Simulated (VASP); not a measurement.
## GaSb: single point with PBE+D3(BJ)

System: GaSb, a slab with vacuum.

```
Ga Sb
1.0
     4.34917    0.00000    0.00000
    -2.17458    3.76649    0.00000
     0.00000    0.00000   18.91029
Ga Sb
2 2
Direct
  0.33333 0.66667 0.27525
  0.22222 0.77778 0.49763
  0.66667 0.33333 0.23797
  0.88889 0.11111 0.46034
```

This cell differs from its parent crystal: layers slid over each other.

```
Program             : VASP 6.6.1
Task                : single point
Functional          : PBE
Dispersion          : D3(BJ)
Potentials or basis : VASP PAW PBE potentials, release 64 (Ga_d, Sb)
Cutoff              : 400 eV
k mesh              : 6 × 6 × 1
Occupations         : gaussian, width 0.05 eV
Spin                : no spin polarisation
```

The largest force is 0.228 eV/Å and the band gap on the k mesh is 0.44 eV. The dispersion energy per atom is -0.201 eV.

Forces on the atoms (eV/Å):
```
Ga   0.037 -0.022  0.196
Ga  -0.037  0.022  0.047
Sb  -0.074  0.043 -0.031
Sb   0.075 -0.043 -0.212
```

Levels at points of the mesh, in eV from the valence-band top:
| k point | band 15 | band 16 | band 17 | band 18 | band 19 | band 20 | band 21 | band 22 |
| --- | --- | --- | --- | --- | --- | --- | --- | --- |
| (0.00, 0.00, 0.00) | -0.51 | -0.48 | -0.06 | -0.05 | 0.46 | 0.86 | 2.47 | 3.70 |
| (0.50, 0.00, 0.00) | -1.83 | -1.43 | -1.18 | -0.73 | 0.90 | 1.21 | 1.86 | 2.36 |
| (0.50, 0.50, 0.00) | -1.85 | -1.38 | -1.34 | -0.51 | 0.65 | 1.25 | 1.92 | 2.53 |

Wall time 85 s on 1 thread of Intel Xeon 8481C, with other jobs on the host, peak memory 0.32 GiB.

Caveat: the cell differs from its parent crystal (layers slid over each other); semilocal functionals underestimate gaps, and a narrow one can read as zero; spin-orbit coupling is left out, which moves the levels of the heavy elements.
